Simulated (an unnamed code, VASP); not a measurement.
## One calculation of SnSe, two programs

The input POSCAR:

```
SnSe
1.0
   11.7392579279      0.0000000000      0.0000000000
    0.0000000000      4.1294738267      0.0000000000
    0.0000000000      0.0000000000      4.5943214213
Sn Se
4 4
Direct
    0.6208818713      0.7500000000      0.3854612998
    0.8791181287      0.2500000000      0.8854612998
    0.3791181287      0.2500000000      0.6145387002
    0.1208818713      0.7500000000      0.1145387002
    0.1480951274      0.2500000000      0.5111801202
    0.6480951274      0.2500000000      0.9888198798
    0.3519048726      0.7500000000      0.0111801202
    0.8519048726      0.7500000000      0.4888198798
```

The input INCAR.step1:

```
SYSTEM = SnSe
PREC = Accurate ; ENCUT = 550
ISMEAR = 0 ; SIGMA = 0.01
LREAL = .False. ; LASPH = .True.
NELM = 120 ; NBANDS = 50
GGA = PE ; ALGO = Normal
EDIFF = 1E-5 ; LWAVE = .True.
LCHARG = .False. ; GGA_COMPAT = .False.
```

Contents of INCAR.step2:

```
SYSTEM = SnSe
PREC = Accurate ; ENCUT = 550
EDIFF = 1E-6 ; ISMEAR = 0
SIGMA = 0.01 ; LREAL = .False.
LASPH = .True. ; NELM = 120
ALGO = Normal ; ISIF = 2
LWAVE = .False. ; LCHARG = .True.
METAGGA = R2SCAN ; LMIXTAU = .True.
LELF = .True. ; LVHAR = .True.
NBANDS = 50 ; ISTART = 1
GGA_COMPAT = .False.
```

File KPOINTS:

```
Automatic mesh
0
Gamma
  2 6 6
  0 0 0
```

Input for the unnamed code:

```yaml
crystal:
  lattice:
    - [11.7392579279, 0.0, 0.0]
    - [0.0, 4.1294738267, 0.0]
    - [0.0, 0.0, 4.5943214213]
  atoms:
    - { symbol: Sn, position: [0.6208818713, 0.75, 0.3854612998] }
    - { symbol: Sn, position: [0.8791181287, 0.25, 0.8854612998] }
    - { symbol: Sn, position: [0.3791181287, 0.25, 0.6145387002] }
    - { symbol: Sn, position: [0.1208818713, 0.75, 0.1145387002] }
    - { symbol: Se, position: [0.1480951274, 0.25, 0.5111801202] }
    - { symbol: Se, position: [0.6480951274, 0.25, 0.9888198798] }
    - { symbol: Se, position: [0.3519048726, 0.75, 0.0111801202] }
    - { symbol: Se, position: [0.8519048726, 0.75, 0.4888198798] }
kpoints:
  mp_grid: { grid: [2, 6, 6] }
  band_path:
    path:
      - [0.0, 0.0, 0.0]
      - [0.5, 0.0, 0.0]
      - [0.5, 0.5, 0.0]
      - [0.0, 0.5, 0.0]
      - [0.0, 0.0, 0.5]
      - [0.5, 0.0, 0.5]
      - [0.5, 0.5, 0.5]
      - [0.0, 0.5, 0.5]
      - [0.0, 0.3333333333, 0.0]
      - [0.0, 0.0, 0.328125]
      - [0.0, 0.338542, 0.0]
    npoints: 1
hamiltonian:
  xc: r2scan
scf:
  occupations: { method: fixed }
  n_extra_bands: 6
output:
  forces: true
  stress: true
  eigenvalues: true
```

Change from the starting cell: uniaxial_z strain -2.0%.

Alike in both runs: task single point; functional r2SCAN; k mesh 2 × 6 × 6; no spin polarisation.

|  | VASP | unnamed code |
| --- | --- | --- |
| version | VASP 6.6.1 | unnamed code |
| potentials or method | VASP PAW PBE potentials, release 64 (Sn_d, Se) | plane waves, PAW |
| plane-wave cutoff (eV) | 550 | 500 |
| occupations | gaussian, width 0.01 eV | fixed |
| valence electrons in the cell | 80 | 120 |

The unnamed code gave:

- gap on the k mesh at the Fermi level (eV): 0.98
- pressure (GPa): 0.5
- traceless stress, the component that is largest in VASP (GPa): -0.25
- rms of the force components (eV/Å): 0.002

Q: Which values does VASP return?

A: gap on the k mesh at the Fermi level (eV): 0.98; pressure (GPa): 0.5; traceless stress, the component that is largest in VASP (GPa): -0.25; rms of the force components (eV/Å): 0.010.

VASP's potentials were made for PBE, not for r2SCAN. Atom by atom the forces differ by 0.010 eV/Å (rms over components). VASP's potentials hold 80 valence electrons a cell and the unnamed code's 120, so a difference there can come from the potentials and not from the codes.

Cost of the runs:

- unnamed code: 24 s of wall time on 2 threads of an AMD EPYC 7R13 (Zen 3), started by `dft run input.yaml --threads 2 --pin off --max-ram 20275MiB --backend cpu --events-out ev --progress --plain --runs-dir out`.

Each run was timed once on a host shared with other jobs, which can slow it. A time includes anything else that the run computed. The unnamed code was a development build.
